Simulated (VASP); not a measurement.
Input of a VASP 6.6.1 run:

File INCAR:

```
  PREC = Accurate
  ENCUT = 520
  EDIFF = 1E-6
  ISMEAR = 0
  SIGMA = 0.1
  LREAL = F
  LASPH = T
  NELM = 60
  ALGO = Normal
  ISIF = 2
  LWAVE = F
  LCHARG = T
  GGA = PE
  LELF = T
  LVHAR = T
  NBANDS = 12
```

File KPOINTS:

```
regular mesh
0
Gamma
  20 20 20
```

The input POSCAR:

```
Cr
1.0
    0.0000000000      1.7738748768      1.7738748768
    1.7738748768      0.0000000000      1.7738748768
    1.7738748768      1.7738748768      0.0000000000
Cr
1
Direct
    0.0000000000      0.0000000000      0.0000000000
```

Potentials or basis: VASP PAW PBE potentials, release 64 (Cr_pv).

Launch:

```sh
$ cat potpaw_PBE.64/Cr_pv/POTCAR > POTCAR
$ mpirun -np 1 vasp_std > vasp.out
```

**Question.** Predict the pressure.

**Answer.** 16.3 GPa.

**Question.** Predict the band gap on the k mesh.

**Answer.** Zero (band 6 reaches 13.93 eV, above the bottom of band 7 at 10.73 eV).

Caveat: the run has no spin polarisation. Spin polarisation is off, so any magnetic state and its effect on volume and gap are missing.

Run time: the PBE single point behind this took 38 s of wall time on one MPI rank of Intel Xeon 8259CL. The host was shared with other jobs, which can slow a run.
